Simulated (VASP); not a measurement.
# Mn (Im-3m) in VASP: a series of runs

The runs below take Mn through single point, with r2SCAN.

Program: VASP 6.6.1. These are calculated values, not measurements. Logs are shortened: lines on timing, memory, paths and dates and some standing lists are left out, and cuts for length are marked.

### 1 The cell of the first run

The structure is cubic, space group Im-3m (No. 229). The conventional cell has a = 3.143 Å, b = 3.143 Å, c = 3.143 Å, α = 90.00°, β = 90.00°, γ = 90.00°. Mn (site symmetry m-3m) has 14 Mn at 2.72 to 3.14 Å within 3.6 Å.

This isn't the form of Mn at room conditions, which is a 58-atom cubic cell.

### 2 Single point, r2SCAN, collinear spin, antiferromagnetic start (15.53 Å³/atom)

POSCAR reads:

```
Mn
1.0
    3.1433437962      0.0000000000      0.0000000000
    0.0000000000      3.1433437962      0.0000000000
    0.0000000000      0.0000000000      3.1433437962
Mn
2
Direct
    0.0000000000      0.0000000000      0.0000000000
    0.5000000000      0.5000000000      0.5000000000
```

INCAR.step1 reads:

```
SYSTEM = Mn
PREC = Accurate ; ENCUT = 520
ISMEAR = -1 ; SIGMA = 0.05
LREAL = .False. ; LASPH = .True.
NELM = 150 ; ISPIN = 2
MAGMOM = 3.833 -3.833 ; LMAXMIX = 4
NBANDS = 24 ; GGA = PE
ALGO = Normal ; EDIFF = 1E-4
LWAVE = .True. ; LCHARG = .False.
```

INCAR.step2 reads:

```
SYSTEM = Mn
PREC = Accurate ; ENCUT = 520
EDIFF = 1E-6 ; ISMEAR = -1
SIGMA = 0.05 ; LREAL = .False.
LASPH = .True. ; NELM = 150
ALGO = Normal ; ISIF = 2
LWAVE = .False. ; LCHARG = .True.
ISPIN = 2 ; MAGMOM = 3.833 -3.833
LORBIT = 11 ; LMAXMIX = 4
METAGGA = R2SCAN ; LMIXTAU = .True.
LELF = .True. ; LVHAR = .True.
NBANDS = 24 ; ISTART = 1
```

KPOINTS reads:

```
regular mesh
0
Gamma
  11 11 11
  0 0 0
```

Potentials or basis: VASP PAW PBE potentials, release 64 (Mn_pv).

On the command line:

```bash
$ cat potpaw_PBE.64/Mn_pv/POTCAR > POTCAR
$ cp INCAR.step1 INCAR
$ mpirun -np 1 vasp_std > vasp.out
$ cp INCAR.step2 INCAR
$ mpirun -np 1 vasp_std > vasp.out
```

OUTCAR:

```text
SYSTEM = Mn
   PREC = Accurate
   ENCUT = 520
   EDIFF = 1E-6
   ISMEAR = -1
   LREAL = .False.
   LASPH = .True.
   NELM = 150
   ISIF = 2
   ISPIN = 2
   LORBIT = 11
   METAGGA = R2SCAN
   ISTART = 1

 ion  position               nearest neighbor table
   1  0.000  0.000  0.000-   2 2.72   2 2.72   2 2.72   2 2.72   2 2.72   2 2.72   2 2.72   2 2.72

   2  0.500  0.500  0.500-   1 2.72   1 2.72   1 2.72   1 2.72   1 2.72   1 2.72   1 2.72   1 2.72

  LATTYP: Found a simple cubic cell.
 ALAT       =     3.1433437962

  Lattice vectors:

 A1 = (   3.1433437962,   0.0000000000,   0.0000000000)
 A2 = (   0.0000000000,   3.1433437962,   0.0000000000)
 A3 = (   0.0000000000,   0.0000000000,   3.1433437962)

Analysis of symmetry for initial positions (statically):
=====================================================================
 Subroutine PRICEL returns following result:

  LATTYP: Found a body centered cubic cell.
 ALAT       =     3.1433437962

  Lattice vectors:

 A1 = (   1.5716718981,   1.5716718981,  -1.5716718981)
 A2 = (  -1.5716718981,   1.5716718981,   1.5716718981)
 A3 = (   1.5716718981,  -1.5716718981,   1.5716718981)

   2 primitive cells build up your supercell.

 Routine SETGRP: Setting up the symmetry group for a
 simple cubic supercell.

 Subroutine GETGRP returns: Found 48 space group operations
 (whereof 48 operations were pure point group operations)
 out of a pool of 48 trial point group operations.

The static configuration has the point symmetry O_h .

Analysis of symmetry for dynamics (positions and initial velocities):
=====================================================================
 Subroutine PRICEL returns following result:

  LATTYP: Found a body centered cubic cell.
 ALAT       =     3.1433437962

  Lattice vectors:

 A1 = (   1.5716718981,   1.5716718981,  -1.5716718981)
 A2 = (  -1.5716718981,   1.5716718981,   1.5716718981)
 A3 = (   1.5716718981,  -1.5716718981,   1.5716718981)

   2 primitive cells build up your supercell.

 Routine SETGRP: Setting up the symmetry group for a
 simple cubic supercell.

 Subroutine GETGRP returns: Found 48 space group operations
 (whereof 48 operations were pure point group operations)
 out of a pool of 48 trial point group operations.

The dynamic configuration has the point symmetry O_h .

Analysis of structural, dynamic, and magnetic symmetry:
=====================================================================
 Subroutine PRICEL returns following result:

  LATTYP: Found a body centered cubic cell.
 ALAT       =     3.1433437962

  Lattice vectors:

 A1 = (   1.5716718981,   1.5716718981,  -1.5716718981)
 A2 = (  -1.5716718981,   1.5716718981,   1.5716718981)
 A3 = (   1.5716718981,  -1.5716718981,   1.5716718981)

   2 primitive cells build up your supercell.

 Routine SETGRP: Setting up the symmetry group for a
 simple cubic supercell.

 Subroutine GETGRP returns: Found 48 space group operations
 (whereof 48 operations were pure point group operations)
 out of a pool of 48 trial point group operations.

The overall configuration has the point symmetry O_h .

 Subroutine INISYM returns: Found 48 space group operations
 (whereof 48 operations are pure point group operations),
 and found     2 'primitive' translations

----------------------------------------------------------------------------------------

                                     Primitive cell

  volume of cell :      15.5291

  direct lattice vectors                    reciprocal lattice vectors
     1.571671898  1.571671898 -1.571671898     0.318132557  0.318132557  0.000000000
    -1.571671898  1.571671898  1.571671898    -0.000000000  0.318132557  0.318132557
     1.571671898 -1.571671898  1.571671898     0.318132557  0.000000000  0.318132557

  length of vectors
     2.722215580  2.722215580  2.722215580     0.449907377  0.449907377  0.449907377

  position of ions in fractional coordinates (direct lattice)
     0.000000000  0.000000000  0.000000000

  ion indices of the primitive-cell ions
   primitive index   ion index
                 1           1

----------------------------------------------------------------------------------------

 KPOINTS: regular mesh

Automatic generation of k-mesh.
 Grid dimensions read from file:
 generate k-points for:   11   11   11

 Generating k-lattice:

  Cartesian coordinates                     Fractional coordinates (reciprocal lattice)
     0.028921142  0.000000000  0.000000000     0.090909091  0.000000000  0.000000000
     0.000000000  0.028921142  0.000000000     0.000000000  0.090909091  0.000000000
     0.000000000  0.000000000  0.028921142     0.000000000  0.000000000  0.090909091

  Length of vectors
     0.028921142  0.028921142  0.028921142

  Shift w.r.t. Gamma in fractional coordinates (k-lattice)
     0.000000000  0.000000000  0.000000000

 Subroutine IBZKPT returns following result:
 ===========================================

 Found     56 irreducible k-points:

 Following reciprocal coordinates:
            Coordinates               Weight
  0.000000  0.000000  0.000000      1.000000
  0.090909  0.000000  0.000000      6.000000
  0.181818  0.000000  0.000000      6.000000
  0.272727  0.000000  0.000000      6.000000
  0.363636  0.000000  0.000000      6.000000
  0.454545  0.000000  0.000000      6.000000
[... 16 lines left out ...]
  0.181818  0.090909  0.090909     24.000000
  0.272727  0.090909  0.090909     24.000000
 [... further k-points ...]
   k-points           NKPTS =     56   k-points in BZ     NKDIM =     56   number of bands    NBANDS=     24
   number of dos      NEDOS =    301   number of ions     NIONS =      2
   total plane-waves  NPLWV =  13824
   dimension x,y,z NGX =    24 NGY =   24 NGZ =   24
   dimension x,y,z NGXF=    48 NGYF=   48 NGZF=   48
   ions per type =               2
   NGX,Y,Z   is equivalent  to a cutoff of  12.69, 12.69, 12.69 a.u.
   NGXF,Y,Z  is equivalent  to a cutoff of  25.39, 25.39, 25.39 a.u.
 SYSTEM =  Mn
   PREC   = accura    normal or accurate (medium, high low for compatibility)
   ISTART =      1    job   : 0-new  1-cont  2-samecut
   ICHARG =      0    charge: 1-file 2-atom 10-const
   ISPIN  =      2    spin polarized calculation?
   LNONCOLLINEAR =      F non collinear calculations
   LSORBIT =      F    spin-orbit coupling
   LASPH  =      T    aspherical Exc in radial PAW
   ENCUT  =  520.0 eV  38.22 Ry    6.18 a.u.   5.84  5.84  5.84*2*pi/ulx,y,z
   NELM   =    150;   NELMIN=  2; NELMDL=  0     # of ELM steps
   EDIFF  = 0.1E-05   stopping-criterion for ELM
   LREAL  =      F    real-space projection
   EDIFFG = 0.1E-04   stopping-criterion for IOM
   NSW    =      0    number of steps for IOM
   IBRION =     -1    ionic relax: 0-MD 1-quasi-New 2-CG
   NFREE  =      0    steps in history (QN), initial steepest desc. (CG)
   ISIF   =      2    stress and relaxation
   ISYM   =      2    0-nonsym 1-usesym 2-fastsym
   POTIM  = 0.5000    time-step for ionic-motion
   TEBEG  =    0.0;   TEEND  =   0.0 temperature during run
   PSTRESS=    0.0 pullay stress
   NELECT =      26.0000    total number of electrons
   NUPDOWN=      -1.0000    fix difference up-down
   EMIN   =  10.00;   EMAX   =-10.00  energy-range for DOS
   EFERMI =   0.00;   METHOD = LEGACY
   ISMEAR =    -1;   SIGMA  =   0.05  broadening in eV -4-tet -1-fermi 0-gaus
   EFERMI_NEDOS =   21; number of points for ismear=-14 and -15
   IALGO  =     38    algorithm
   IMIX   =      4    mixing-type and parameters
     AMIX     =   0.40;   BMIX     =  1.00
     AMIX_MAG =   1.60;   BMIX_MAG =  1.00
  volume/ion in A,a.u.               =      15.53       104.80
  Fermi-wavevector in a.u.,A,eV,Ry     =   1.542910  2.915678 32.389659  2.380573
  Thomas-Fermi vector in A             =   2.648648
   LORBIT       =     11    0 simple, 1 ext, 2 COOP (PROOUT), +10 PAW based schemes
   METAGGA = R2SCAN    functional components
   LHFCALC =     F    Hartree Fock is set to
   AEXX    =    0.0000 exact exchange contribution
   IVDW    =     0    specifies the selected vdW correction
   LEPSILON=     F    determine dielectric tensor
   LRPA    =     F    only Hartree local field effects (RPA)
 spin polarized calculation
  energy-cutoff  :      520.00
  volume of cell :       31.06
 maximum number of plane-waves:       851
 NGX is ok and might be reduce to    24

 number of electron      25.9999948 magnetization      -0.0000000

 number of electron      25.9999948 magnetization       0.0000000

 Free energy of the ion-electron system (eV)
  ---------------------------------------------------
  ext. energy  EPLUGINS =         0.00000000
  ---------------------------------------------------
  free energy    TOTEN  =       -29.65940626 eV

  energy without entropy =      -29.65178045  energy(sigma->0) =      -29.65559336

 E-fermi :   7.4323     XC(G=0): -12.8979

 val. band max:        7.3334726630   @ k =   0.3636   0.3636   0.0000
 cond. band min:       7.4716981127   @ k =   0.4545   0.3636   0.0909
 fundamental gap:      0.1382254497
 Fermi energy:         7.4323051679

 spin component 1

 k-point     1 :       0.0000    0.0000    0.0000
  band No.  band energies     occupation
      1     -45.4597      1.00000
      2     -45.4597      1.00000
      3     -45.4597      1.00000
      4     -40.1158      1.00000
      5     -40.1157      1.00000
      6     -40.1157      1.00000
[... 16 lines left out ...]
     23      23.7978      0.00000
     24      27.7180      0.00000
[... 598 lines left out ...]
      2     -45.4600      1.00000
      3     -45.4600      1.00000
      4     -40.1382      1.00000
      5     -40.1177      1.00000
      6     -40.1176      1.00000
[... 16 lines left out ...]
     23      23.1537      0.00000
     24      23.8252      0.00000

 [... further k-points ...]

 spin component 2

 k-point     1 :       0.0000    0.0000    0.0000
  band No.  band energies     occupation
      1     -45.4597      1.00000
      2     -45.4597      1.00000
      3     -45.4597      1.00000
      4     -40.1158      1.00000
      5     -40.1157      1.00000
      6     -40.1157      1.00000
[... 16 lines left out ...]
     23      23.7978      0.00000
     24      27.7180      0.00000
[... 598 lines left out ...]
      2     -45.4600      1.00000
      3     -45.4600      1.00000
      4     -40.1382      1.00000
      5     -40.1177      1.00000
      6     -40.1176      1.00000
[... 16 lines left out ...]
     23      23.1537      0.00000
     24      23.8252      0.00000

 [... further k-points ...]
[... 5 lines left out ...]
  --------------------------------------------------------------------------------------
  -------------------------------------------------------------------------------------
  Total       -0.5484287     -0.5484287     -0.5484287     -0.0000000      0.0000000      0.0000000
  in kB      -28.2914438    -28.2914438    -28.2914438     -0.0000000      0.0000000      0.0000000
  external PRESSURE =     -28.2914438 kB  Pullay stress =       0.0000000 kB

 VOLUME and BASIS-vectors are now :
 -----------------------------------------------------------------------------
  energy-cutoff  :      520.00
  volume of cell :       31.06
      direct lattice vectors                 reciprocal lattice vectors
     3.143343796  0.000000000  0.000000000     0.318132557  0.000000000  0.000000000
     0.000000000  3.143343796  0.000000000     0.000000000  0.318132557  0.000000000
     0.000000000  0.000000000  3.143343796     0.000000000  0.000000000  0.318132557

 POSITION                                       TOTAL-FORCE (eV/Angst)
 -----------------------------------------------------------------------------------
      0.00000      0.00000      0.00000        -0.000000     -0.000000     -0.000000
      1.57167      1.57167      1.57167         0.000000      0.000000      0.000000
 -----------------------------------------------------------------------------------
    total drift:                                0.000000      0.000000     -0.000000

  FREE ENERGIE OF THE ION-ELECTRON SYSTEM (eV)
  ---------------------------------------------------
  free  energy   TOTEN  =       -29.6594062638 eV

  energy  without entropy=      -29.6517804539  energy(sigma->0) =      -29.65559336

 total charge

# of ion       s       p       d       tot
------------------------------------------
    1        0.374   6.276   4.836  11.485
    2        0.374   6.276   4.836  11.485
--------------------------------------------------
tot          0.747  12.551   9.671  22.970

 magnetization (x)

# of ion       s       p       d       tot
------------------------------------------
    1        0.078   0.065   3.779   3.923
    2       -0.078  -0.065  -3.779  -3.923
--------------------------------------------------
tot          0.000   0.000   0.000   0.000
```

Wall time 77 s (1 thread of Intel Xeon 6975P-C (Granite Rapids), shared host); peak memory 0.19 GiB.

What came out:

* Free energy: -29.6594 eV
* Pressure: -2.8 GPa
* Band gap on the k mesh: zero (filled and empty bands overlap)
* Net moment: 0.00 μB per cell
* Site moments: Mn +3.92, -3.92 μB
* Valence electrons inside the program's atomic spheres: Mn 11.48

Levels at points of the mesh, in eV from the Fermi level:
Spin up:
| k point | band 9 | band 10 | band 11 | band 12 | band 13 | band 14 | band 15 | band 16 | band 17 | band 18 |
| --- | --- | --- | --- | --- | --- | --- | --- | --- | --- | --- |
| (0.00, 0.00, 0.00) | -4.78 | -3.11 | -3.11 | -3.11 | 0.95 | 0.95 | 2.11 | 2.11 | 2.11 | 7.20 |
Spin down:
| k point | band 10 | band 11 | band 12 | band 13 | band 14 | band 15 | band 16 | band 17 |
| --- | --- | --- | --- | --- | --- | --- | --- | --- |
| (0.00, 0.00, 0.00) | -3.11 | -3.11 | -3.11 | 0.95 | 0.95 | 2.11 | 2.11 | 2.11 |

Caveat: the antiferromagnetic order is the one typed at the start, and another may lie lower; the PAW data sets were made with another functional, which shifts forces and pressure a little.

(Continued in part 2 of 2.)

The gap in the log of VASP goes by the Fermi energy; the results here count the filled bands.